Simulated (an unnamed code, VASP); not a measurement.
Si in VASP and in the unnamed code

INCAR

```
PREC = Accurate
ENCUT = 520
EDIFF = 1E-7
ISMEAR = 0
SIGMA = 0.03
LREAL = False
LASPH = True
NELM = 80
ALGO = Normal
ISIF = 2
LWAVE = False
LCHARG = False
GGA = CA
NBANDS = 16
```

Contents of KPOINTS:

```
regular mesh
0
Gamma
  12 12 6
```

Contents of POSCAR:

```
Si
1.0
    3.7522730523      0.0000000000      0.0000000000
   -1.8761365262      3.2495637852      0.0000000000
    0.0000000000      0.0000000000      6.4554105591
Si
4
Direct
    0.3333333333      0.6666666667      0.0487246481
    0.6666666667      0.3333333333      0.5487246481
    0.3333333333      0.6666666667      0.4512753519
    0.6666666667      0.3333333333      0.9512753519
```

Input for the unnamed code:

```yaml
crystal:
  lattice:
    - [3.7522730523, 0.0, 0.0]
    - [-1.8761365262, 3.2495637852, 0.0]
    - [0.0, 0.0, 6.4554105591]
  atoms:
    - { symbol: Si, position: [0.3333333333, 0.6666666667, 0.0487246481] }
    - { symbol: Si, position: [0.6666666667, 0.3333333333, 0.5487246481] }
    - { symbol: Si, position: [0.3333333333, 0.6666666667, 0.4512753519] }
    - { symbol: Si, position: [0.6666666667, 0.3333333333, 0.9512753519] }
basis:
  ecutwfc: 420
kpoints:
  mp_grid: { grid: [12, 12, 6] }
hamiltonian:
  xc: lda
  pseudopotentials: { kind: paw, paw: { folder: soft_1 } }
scf:
  occupations: { method: gaussian, width: 0.03 }
output:
  forces: true
  stress: true
  eigenvalues: true
  write_density: true
  write_potential: true
  elf: true
  volumetric_format: npy
```

Alike in both runs: task single point; functional LDA; k mesh 12 × 12 × 6; occupations gaussian, width 0.03 eV; no spin polarisation.

|  | VASP | unnamed code |
| --- | --- | --- |
| version | VASP 6.6.1 | unnamed code |
| potentials or method | VASP PAW LDA potentials, release 64 (Si) | scalar-relativistic, plane waves, PAW |
| plane-wave cutoff (eV) | 520 | 420 |
| valence electrons in the cell | 16 | 16 |

The unnamed code gave:

* gap on the k mesh at the Fermi level (eV): none
* pressure (GPa): 2.6
* traceless stress, the component that is largest in VASP (GPa): -11.27
* rms of the force components (eV/Å): 1.105

Q: Estimate VASP's values.

A: gap on the k mesh at the Fermi level (eV): none; pressure (GPa): 2.6; traceless stress, the component that is largest in VASP (GPa): -11.32; rms of the force components (eV/Å): 1.105.

The unnamed code warns that its potentials were made for another functional, while VASP's fit it. LDA's correlation is that of Perdew and Zunger in VASP and of Perdew and Wang (1992) in the unnamed code. Atom by atom the forces differ by 0.001 eV/Å (rms over components). A gap of «none» marks a metal or a gap that the smearing closes.

Run times:

|  | VASP | unnamed code |
| --- | --- | --- |
| wall time | not given | 5.5 s |
| run on | 1 core | 2 threads |
| processor | AMD EPYC 9R45 (Zen 5) | Arm Neoverse N1 |
| launch command | `mpirun -np 1 vasp_std > vasp.out` | `dft run input.yaml --threads 2 --pin off --max-ram 4096MiB --backend cpu --events-out ev --progress --plain --runs-dir out` |

Each time is that of a single run on a shared host, so it is rough. A time includes anything else that the run computed. The unnamed code was a development build. These times show the scale of the cost.
